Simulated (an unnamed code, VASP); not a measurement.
## Be2ZnSO3 in VASP and in the unnamed code

Contents of INCAR:

```
SYSTEM = Be2ZnSO3
ALGO = Normal
EDIFF = 1E-6
ENCUT = 600
GGA = PE
GGA_COMPAT = .FALSE.
ISIF = 2
ISMEAR = 0
LASPH = .TRUE.
LCHARG = .FALSE.
LREAL = .FALSE.
LWAVE = .FALSE.
NBANDS = 29
NELM = 120
PREC = Accurate
SIGMA = 0.02
```

KPOINTS

```
k-points
0
G
  6 6 6
  0 0 0
```

POSCAR

```
Be2ZnSO3
1.0
    4.4898504072     -0.0275481289      0.0240569059
   -0.6811157101      4.6441127283      0.0086481659
   -1.0034832087     -1.7292990177      4.2061997449
Be Zn S O
2 1 1 3
Direct
    0.1455555678      0.6681326087      0.4089452055
    0.0697325709      0.0208686423      0.0682364892
    0.5228944387      0.5256592044      0.0211184378
    0.5811769151      0.0350353325      0.7357470013
    0.2341865467      0.3705833005      0.2246977200
    0.9269930173      0.8156362437      0.2306172323
    0.2694619534      0.8140835979      0.8106378740
```

Input for the unnamed code:

```yaml
crystal:
  lattice:
    - [4.4898504072, -0.0275481289, 0.0240569059]
    - [-0.6811157101, 4.6441127283, 0.0086481659]
    - [-1.0034832087, -1.7292990177, 4.2061997449]
  atoms:
    - { symbol: Be, position: [0.1455555678, 0.6681326087, 0.4089452055] }
    - { symbol: Be, position: [0.0697325709, 0.0208686423, 0.0682364892] }
    - { symbol: Zn, position: [0.5228944387, 0.5256592044, 0.0211184378] }
    - { symbol: S, position: [0.5811769151, 0.0350353325, 0.7357470013] }
    - { symbol: O, position: [0.2341865467, 0.3705833005, 0.22469772] }
    - { symbol: O, position: [0.9269930173, 0.8156362437, 0.2306172323] }
    - { symbol: O, position: [0.2694619534, 0.8140835979, 0.810637874] }
basis:
  ecutwfc: 420
kpoints:
  mp_grid: { grid: [6, 6, 6] }
  band_path:
    path:
      - [[0.0, 0.0, 0.0], [0.0, -0.5, 0.0]]
      - [[-0.5, 0.0, 0.0], [0.0, 0.0, 0.0], [0.0, 0.0, -0.5]]
      - [[0.5, 0.5, -0.5], [0.0, 0.0, 0.0], [0.5, 0.0, -0.5]]
      - [[0.0, 0.5, -0.5], [0.0, 0.0, 0.0], [0.5, -0.5, 0.0]]
    npoints: 14
hamiltonian:
  xc: pbe
scf:
  occupations: { method: gaussian, width: 0.02 }
  n_extra_bands: 17
output:
  forces: true
  stress: true
  eigenvalues: true
  populations: true
  dos: { projected: true, de: 0.02, nscf_kmesh: { grid: [9, 9, 9] } }
  bader: true
  write_density: true
  write_potential: true
  elf: true
  volumetric_format: npy
```

Alike in both runs: task single point; functional PBE; k mesh 6 × 6 × 6; occupations gaussian, width 0.02 eV; no spin polarisation.

|  | VASP | unnamed code |
| --- | --- | --- |
| version | VASP 6.6.1 | unnamed code |
| potentials or method | VASP PAW PBE potentials, release 64 (Be, Zn, S, O) | scalar-relativistic, plane waves, PAW |
| plane-wave cutoff (eV) | 600 | 420 |
| valence electrons in the cell | 40 | 40 |

VASP gave:

- gap on the k mesh at the Fermi level (eV): 2.21
- least direct gap on the mesh (eV): 2.38
- pressure (GPa): 0.0
- traceless stress, the component that is largest in VASP (GPa): 0.11
- rms of the force components (eV/Å): 0.030

Problem. What did the unnamed code give for the same quantities?

Solution. gap on the k mesh at the Fermi level (eV): 2.20; least direct gap on the mesh (eV): 2.37; pressure (GPa): 0.0; traceless stress, the component that is largest in VASP (GPa): 0.01; rms of the force components (eV/Å): 0.002.

Atom by atom the forces differ by 0.030 eV/Å (rms over components).

Run times:

|  | VASP | unnamed code |
| --- | --- | --- |
| wall time | not given | 131 s |
| run on | 1 core | 1 thread |
| processor | virtual AMD Turin | Intel Xeon 6975P-C (Granite Rapids) |
| launch command | `mpirun -np 1 vasp_std > vasp.out` | `dft run input.yaml --threads 1 --pin off --max-ram 2560MiB --backend cpu --events-out ev --progress --plain --runs-dir out` |

Each run was timed once on a shared host, so it is rough. A run may also have computed things that aren't shown. The unnamed code was a development build.
